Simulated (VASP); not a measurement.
Set up this calculation in VASP 6.6.1, as the native input.

- Task: single point
- Functional: PBE
- Potentials or basis: VASP PAW PBE potentials, release 64 (La, Hf_pv, O)
- Cutoff: 600 eV
- k mesh: 3 × 3 × 3
- Occupations: gaussian, width 0.2 eV
- Spin: no spin polarisation
- Dipole correction: no
- Further INCAR settings: ALGO = Normal; EDIFF = 1e-06; NBANDS = 44

The structure of La4Hf2O lies in POSCAR:

```
La4Hf2O
1.0
    6.5861003169      0.0000000000      0.0000000000
   -3.2930501585      5.7037301863      0.0000000000
    0.0000000000      0.0000000000      5.0142543076
La Hf O
4 2 1
Direct
    0.5000000000      0.0000000000      0.0000000000
    0.0000000000      0.5000000000      0.0000000000
    0.5000000000      0.5000000000      0.0000000000
    0.0000000000      0.0000000000      0.5000000000
    0.3333333333      0.6666666667      0.4999963228
    0.6666666667      0.3333333333      0.5000036772
    0.0000000000      0.0000000000      0.0000000000
```

The cell was generated, and may not be a known phase.

These files were run (other wordings do the same):

INCAR

```
SYSTEM = La4Hf2O
PREC     = Accurate       ! precision mode
ENCUT    = 600            ! plane-wave cutoff, eV
EDIFF    = 1E-6           ! SCF threshold, eV
ISMEAR   = 0              ! smearing method
SIGMA    = 0.2            ! smearing width, eV
LREAL    = .False.        ! projectors in reciprocal space
LASPH    = .True.         ! aspherical terms in the spheres
NELM     = 200            ! most SCF steps
ALGO     = Normal         ! electronic algorithm
ISIF     = 2              ! what is computed and relaxed
LWAVE    = .False.        ! write WAVECAR
LCHARG   = .False.        ! write CHGCAR
GGA      = PE             ! functional
NBANDS   = 44             ! bands
GGA_COMPAT= .False.      
LMAXMIX  = 6              ! l up to which the mixer works
```

KPOINTS

```
regular mesh
0
Gamma
  3 3 3
  0 0 0
```

Potentials or basis: VASP PAW PBE potentials, release 64 (La, Hf_pv, O).

Run with:

```console
$ cat potpaw_PBE.64/La/POTCAR potpaw_PBE.64/Hf_pv/POTCAR potpaw_PBE.64/O/POTCAR > POTCAR
$ mpirun -np 1 vasp_std > vasp.out
```

It gave:

```
Pressure               : 0.1 GPa
Band gap on the k mesh : zero (bands 35 and 36 overlap by 0.22 eV)
```

Caveat: the k points lie up to 0.42 Å⁻¹ apart; spin-orbit coupling is left out, which moves the levels of the heavy elements.

It took 2.7 min on 1 thread of Intel Xeon 8481C, with other jobs on the host, peak memory 0.38 GiB.
